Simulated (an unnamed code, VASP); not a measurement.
# Se: VASP beside the unnamed code

The input INCAR:

```
SYSTEM = Se
PREC = Accurate ; ENCUT = 520
EDIFF = 1E-6 ; ISMEAR = -1
SIGMA = 0.05 ; LREAL = .FALSE.
LASPH = .TRUE. ; NELM = 80
ALGO = Normal ; ISIF = 2
LWAVE = .FALSE. ; LCHARG = .FALSE.
GGA = CA ; NBANDS = 16
```

File KPOINTS:

```
regular mesh
0
G
  13 13 9
  0 0 0
```

Contents of POSCAR:

```
Se
1.0
    3.9534579885      0.0000000000      0.0000000000
   -1.9767289943      3.4237950508      0.0000000000
    0.0000000000      0.0000000000      5.1205317866
Se
3
Direct
    0.2543546533      1.0000000000      0.3333333333
    1.0000000000      0.2543546533      0.6666666667
    0.7456453467      0.7456453467      1.0000000000
```

Input for the unnamed code:

```yaml
crystal:
  lattice:
    - [3.9534579885, 0.0, 0.0]
    - [-1.9767289943, 3.4237950508, 0.0]
    - [0.0, 0.0, 5.1205317866]
  atoms:
    - { symbol: Se, position: [0.2543546533, 1.0, 0.3333333333] }
    - { symbol: Se, position: [1.0, 0.2543546533, 0.6666666667] }
    - { symbol: Se, position: [0.7456453467, 0.7456453467, 1.0] }
hamiltonian:
  xc: lda
  pseudopotentials:
    kind: paw
    paw:
      Se: "pseudopotentials/Se.paw"
basis:
  ecutwfc: 420
  fft_grid_basis: typed
kpoints:
  mp_grid: { grid: [13, 13, 9], shift: [0, 0, 0] }
magnetization:
  spin_polarized: false
scf:
  occupations: { method: fermi_dirac, width: 0.05 }
  lower_state_search: "off"
output:
  stress: true
```

Alike in both runs: task single point; functional LDA; k mesh 13 × 13 × 9; occupations fermi-dirac, width 0.05 eV; no spin polarisation.

|  | VASP | unnamed code |
| --- | --- | --- |
| version | VASP 6.6.1 | unnamed code |
| potentials or method | VASP PAW LDA potentials, release 64 (Se), cutoff 520 eV | plane waves (420 eV) with PAW, scalar-relativistic |
| valence electrons in the cell | 18 | 48 |

The unnamed code gave:

| Quantity | Value |
| --- | --- |
| pressure (GPa) | 0.0 |
| traceless stress, the component that is largest in VASP (GPa) | 0.01 |

Q: What did VASP give for the same quantities?

A: Pressure (GPa): 0.2; traceless stress, the component that is largest in VASP (GPa): 0.11.

LDA's correlation is that of Perdew and Zunger in VASP and of Perdew and Wang (1992) in the unnamed code. VASP's potentials hold 18 valence electrons a cell and the unnamed code's 48, so a difference there can come from the potentials and not from the codes.

How long it took:

|  | VASP | unnamed code |
| --- | --- | --- |
| wall time | not given | 6.2 s |
| run on | 1 core | 2 threads |
| processor | Intel Xeon 6975P-C | Intel Xeon Platinum 8488C (Sapphire Rapids) |
| launch command | `mpirun -np 1 vasp_std > vasp.out` | `dft run input.yaml --threads 2 --pin off --max-ram 5120MiB --backend cpu --events-out ev --progress --plain --runs-dir out` |

Each run was timed once on a shared host, so it is rough. A time includes anything else that the run computed. The unnamed code was a development build.
